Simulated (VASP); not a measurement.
# Al7N (Im-3m) in VASP: notebook

Al7N is run at these levels: PBE; tasks: relaxation of cell and atoms, single point.

All numbers are computed with VASP 6.6.1; they aren't measurements. Logs are shortened: lines on timing, memory, paths and dates and some standing lists are left out, and cuts for length are marked.

## 1. The cell of the first run

The structure is cubic, space group Im-3m (No. 229). Conventional cell: a = 6.257 Å, b = 6.257 Å, c = 6.257 Å, α = 90.00°, β = 90.00°, γ = 90.00°. Within 3.6 Å of Al (site symmetry 4/mmm) lie 12 Al at 2.71 to 3.13 Å and 2 N at 3.13 Å. Al (site symmetry -3m) has 12 Al at 2.71 to 3.13 Å and 2 N at 2.71 Å within 3.6 Å. Within 3.6 Å of N (site symmetry m-3m) lie 14 Al at 2.71 to 3.13 Å.

The cell was generated, and may not be a known phase.

## 2. Relaxation of cell and atoms, PBE

File INCAR:

```
SYSTEM = Al7N
PREC = Accurate
ENCUT = 600
EDIFF = 1E-7
ISMEAR = 0
SIGMA = 0.2
LREAL = .False.
LASPH = .True.
NELM = 120
ALGO = Normal
ISIF = 3
LWAVE = .False.
LCHARG = .False.
GGA = PE
IBRION = 2
NSW = 36
EDIFFG = -0.08
GGA_COMPAT = .False.
NELMIN = 4
```

File KPOINTS:

```
Automatic mesh
0
Gamma
  4 4 4
  0 0 0
```

File POSCAR:

```
Al7N
1.0
   -3.1286047700      3.1286047700      3.1286047700
    3.1286047700     -3.1286047700      3.1286047700
    3.1286047700      3.1286047700     -3.1286047700
Al N
7 1
Direct
    0.0000000000      0.5000000000      0.5000000000
    0.5000000000      0.5000000000      0.0000000000
    0.5000000000      0.0000000000      0.5000000000
    0.0000000000      0.0000000000      0.5000000000
    0.0000000000      0.5000000000      0.0000000000
    0.5000000000      0.0000000000      0.0000000000
    0.5000000000      0.5000000000      0.5000000000
    0.0000000000      0.0000000000      0.0000000000
```

Potentials or basis: VASP PAW PBE potentials, release 64 (Al, N).

Launch:

```
cat potpaw_PBE.64/Al/POTCAR potpaw_PBE.64/N/POTCAR > POTCAR
mpirun -np 1 vasp_std > vasp.out
```

OUTCAR:

```text
SYSTEM = Al7N
   PREC = Accurate
   ENCUT = 600
   EDIFF = 1E-7
   ISMEAR = 0
   LREAL = .False.
   LASPH = .True.
   NELM = 120
   ISIF = 3
   GGA = PE
   IBRION = 2
   NSW = 36
   EDIFFG = -0.08
   NELMIN = 4

 ion  position               nearest neighbor table
   1  0.000  0.500  0.500-   4 2.71   5 2.71   6 2.71   7 2.71   5 2.71   4 2.71   7 2.71   6 2.71
                             2 3.13   2 3.13   3 3.13   3 3.13
   2  0.500  0.500  0.000-   4 2.71   5 2.71   6 2.71   7 2.71   7 2.71   6 2.71   5 2.71   4 2.71
                             3 3.13   1 3.13   1 3.13   3 3.13
   3  0.500  0.000  0.500-   4 2.71   5 2.71   6 2.71   7 2.71   6 2.71   7 2.71   4 2.71   5 2.71
                             2 3.13   1 3.13   1 3.13   2 3.13
   4  0.000  0.000  0.500-   1 2.71   2 2.71   3 2.71   1 2.71   3 2.71   2 2.71   5 3.13   5 3.13
                             6 3.13   6 3.13   7 3.13   7 3.13
   5  0.000  0.500  0.000-   1 2.71   2 2.71   3 2.71   1 2.71   2 2.71   3 2.71   4 3.13   4 3.13
                             6 3.13   7 3.13   6 3.13   7 3.13
   6  0.500  0.000  0.000-   1 2.71   2 2.71   3 2.71   3 2.71   2 2.71   1 2.71   4 3.13   5 3.13
                             7 3.13   4 3.13   5 3.13   7 3.13
   7  0.500  0.500  0.500-   1 2.71   2 2.71   3 2.71   2 2.71   3 2.71   1 2.71   4 3.13   5 3.13
                             6 3.13   6 3.13   5 3.13   4 3.13
   8  0.000  0.000  0.000-

  LATTYP: Found a body centered cubic cell.
 ALAT       =     6.2572095400

  Lattice vectors:

 A1 = (  -3.1286047700,   3.1286047700,   3.1286047700)
 A2 = (   3.1286047700,  -3.1286047700,   3.1286047700)
 A3 = (   3.1286047700,   3.1286047700,  -3.1286047700)

Analysis of symmetry for initial positions (statically):
=====================================================================
 Subroutine PRICEL returns:
 Original cell was already a primitive cell.

 Routine SETGRP: Setting up the symmetry group for a
 body centered cubic supercell.

 Subroutine GETGRP returns: Found 48 space group operations
 (whereof 48 operations were pure point group operations)
 out of a pool of 48 trial point group operations.

The static configuration has the point symmetry O_h .

Analysis of symmetry for dynamics (positions and initial velocities):
=====================================================================
 Subroutine PRICEL returns:
 Original cell was already a primitive cell.

 Routine SETGRP: Setting up the symmetry group for a
 body centered cubic supercell.

 Subroutine GETGRP returns: Found 48 space group operations
 (whereof 48 operations were pure point group operations)
 out of a pool of 48 trial point group operations.

[... 107 lines left out ...]
   NUPDOWN=      -1.0000    fix difference up-down
   EMIN   =  10.00;   EMAX   =-10.00  energy-range for DOS
   EFERMI =   0.00;   METHOD = LEGACY
   ISMEAR =     0;   SIGMA  =   0.20  broadening in eV -4-tet -1-fermi 0-gaus
   EFERMI_NEDOS =   21; number of points for ismear=-14 and -15
   IALGO  =     38    algorithm
   IMIX   =      4    mixing-type and parameters
     AMIX     =   0.40;   BMIX     =  1.00
     AMIX_MAG =   1.60;   BMIX_MAG =  1.00
  volume/ion in A,a.u.               =      15.31       103.33
  Fermi-wavevector in a.u.,A,eV,Ry     =   0.976552  1.845415 12.975240  0.953653
  Thomas-Fermi vector in A             =   2.107179
   LORBIT       =      0    0 simple, 1 ext, 2 COOP (PROOUT), +10 PAW based schemes
   GGA     = PE    functional components
   LHFCALC =     F    Hartree Fock is set to
   AEXX    =    0.0000 exact exchange contribution
   IVDW    =     0    specifies the selected vdW correction
   LEPSILON=     F    determine dielectric tensor
   LRPA    =     F    only Hartree local field effects (RPA)
 conjugate gradient relaxation of ions
 non-spin polarized calculation
 Gauss-broadening in eV      SIGMA  =   0.20
  energy-cutoff  :      600.00
  volume of cell :      122.49
 maximum number of plane-waves:      4124
 NGX is ok and might be reduce to    48

 number of electron      26.0000000 magnetization

 Free energy of the ion-electron system (eV)
  ---------------------------------------------------
  ext. energy  EPLUGINS =         0.00000000
  ---------------------------------------------------
  free energy    TOTEN  =       -30.85931153 eV

  energy without entropy =      -30.74978931  energy(sigma->0) =      -30.80455042

 E-fermi :   7.6177     XC(G=0): -10.3297

 val. band max:        7.5959038747   @ k =   0.5000   0.5000   0.2500
 cond. band min:       7.6815724999   @ k =   0.5000   0.5000   0.2500
 fundamental gap:      0.0856686252
 Fermi energy:         7.6176577150

 k-point     1 :       0.0000    0.0000    0.0000
  band No.  band energies     occupation
      1      -5.7308      2.00000
      2      -2.1560      2.00000
      3       3.2419      2.00000
      4       3.2419      2.00000
      5       3.2419      2.00000
      6       3.2678      2.00000
[... 145 lines left out ...]
      5       0.1534      2.00000
      6       0.1534      2.00000
[... 10 lines left out ...]
     17       9.5807      0.00000
     18      12.4751      0.00000

------------------------ aborting loop because EDIFF is reached ----------------------------------------

  FORCE on cell =-STRESS in cart. coord.  units (eV):
  Direction    XX          YY          ZZ          XY          YZ          ZX
  --------------------------------------------------------------------------------------
  -------------------------------------------------------------------------------------
  Total        0.4681135      0.4681135      0.4681135     -0.0000000      0.0000000     -0.0000000
  in kB        6.1227942      6.1227942      6.1227942     -0.0000000      0.0000000     -0.0000000
  external PRESSURE =       6.1227942 kB  Pullay stress =       0.0000000 kB

 VOLUME and BASIS-vectors are now :
 -----------------------------------------------------------------------------
  energy-cutoff  :      600.00
  volume of cell :      122.49
      direct lattice vectors                 reciprocal lattice vectors
    -3.128604770  3.128604770  3.128604770     0.000000000  0.159815648  0.159815648
     3.128604770 -3.128604770  3.128604770     0.159815648  0.000000000  0.159815648
     3.128604770  3.128604770 -3.128604770     0.159815648  0.159815648  0.000000000

 POSITION                                       TOTAL-FORCE (eV/Angst)
 -----------------------------------------------------------------------------------
      3.12860      0.00000      0.00000        -0.000000      0.000000     -0.000000
      0.00000      0.00000      3.12860         0.000000     -0.000000     -0.000000
      0.00000      3.12860      0.00000        -0.000000      0.000000     -0.000000
      1.56430      1.56430     -1.56430        -0.000000     -0.000000      0.000000
      1.56430     -1.56430      1.56430         0.000000      0.000000      0.000000
     -1.56430      1.56430      1.56430         0.000000     -0.000000     -0.000000
      1.56430      1.56430      1.56430         0.000000      0.000000      0.000000
      0.00000      0.00000      0.00000        -0.000000     -0.000000     -0.000000
 -----------------------------------------------------------------------------------
    total drift:                               -0.000000      0.000000      0.000000

  FREE ENERGIE OF THE ION-ELECTRON SYSTEM (eV)
  ---------------------------------------------------
  free  energy   TOTEN  =       -30.8593115318 eV

  energy  without entropy=      -30.7497893058  energy(sigma->0) =      -30.80455042

 reached required accuracy - stopping structural energy minimisation
```

Wall time 59 s (1 thread of Intel Xeon 8481C, shared host); peak memory 0.3 GiB.

What came out:

| Property | Result |
| --- | --- |
| Free energy | -30.8593 eV |
| Pressure after relaxing | 0.6 GPa |
| Band gap on the k mesh | zero (bands 13 and 14 overlap by 0.78 eV) |

Final structure:
```
Al N
1.0
    -3.12860    3.12860    3.12860
     3.12860   -3.12860    3.12860
     3.12860    3.12860   -3.12860
Al N
7 1
Cartesian
  3.1286 0.0000 0.0000
  0.0000 0.0000 3.1286
  0.0000 3.1286 0.0000
  1.5643 1.5643 -1.5643
  1.5643 -1.5643 1.5643
  -1.5643 1.5643 1.5643
  1.5643 1.5643 1.5643
  0.0000 0.0000 0.0000
```

Levels at points of the mesh, in eV from the Fermi level:
```
           k point  band 11  band 12  band 13  band 14  band 15  band 16
(0.00, 0.00, 0.00)    -3.34    -3.34    -3.34     0.66     0.66     0.66
(0.50, 0.00, 0.00)    -0.85    -0.27     0.19     0.95     1.07     1.23
(0.50, 0.50, 0.50)    -0.44    -0.44    -0.44     1.26     1.96     1.96
```

Caveat: the relaxation stopped at its first step, so nothing moved; semilocal functionals underestimate gaps, and a narrow one can read as zero.

## 3. Single point, PBE

File INCAR:

```
SYSTEM = Al7N
PREC = Accurate ; ENCUT = 600
EDIFF = 1E-6 ; ISMEAR = 0
SIGMA = 0.2 ; LREAL = .FALSE.
LASPH = .TRUE. ; NELM = 120
ALGO = Normal ; ISIF = 2
LWAVE = .FALSE. ; LCHARG = .FALSE.
GGA = PE ; NBANDS = 23
GGA_COMPAT = .FALSE.
```

File KPOINTS:

```
regular mesh
0
G
  4 4 4
  0 0 0
```

POSCAR is that of step 2.

Potentials or basis: VASP PAW PBE potentials, release 64 (Al, N).

Launch:

```
cat potpaw_PBE.64/Al/POTCAR potpaw_PBE.64/N/POTCAR > POTCAR
mpirun -np 1 vasp_std > vasp.out
```

It took 41 s on 1 thread of Intel Xeon 8481C, shared host; peak memory 0.3 GiB.

It converged, with:

```yaml
Free_energy: -30.8593 eV
Pressure: 0.6 GPa
Band_gap_on_the_k_mesh: zero (bands 13 and 14 overlap by 0.78 eV)
```

Levels at points of the mesh, in eV from the Fermi level:
| k point | band 9 | band 10 | band 11 | band 12 | band 13 | band 14 | band 15 | band 16 | band 17 | band 18 |
| --- | --- | --- | --- | --- | --- | --- | --- | --- | --- | --- |
| (0.00, 0.00, 0.00) | -3.57 | -3.57 | -3.34 | -3.34 | -3.34 | 0.66 | 0.66 | 0.66 | 3.44 | 3.81 |
| (0.50, 0.00, 0.00) | -2.42 | -2.30 | -0.85 | -0.27 | 0.19 | 0.95 | 1.07 | 1.23 | 1.66 | 2.15 |
| (0.50, 0.50, 0.50) | -1.85 | -1.85 | -0.44 | -0.44 | -0.44 | 1.26 | 1.96 | 1.96 | 1.96 | 4.86 |

Caveat: semilocal functionals underestimate gaps, and a narrow one can read as zero.

The gap in the log of VASP goes by the Fermi energy; the results here count the filled bands.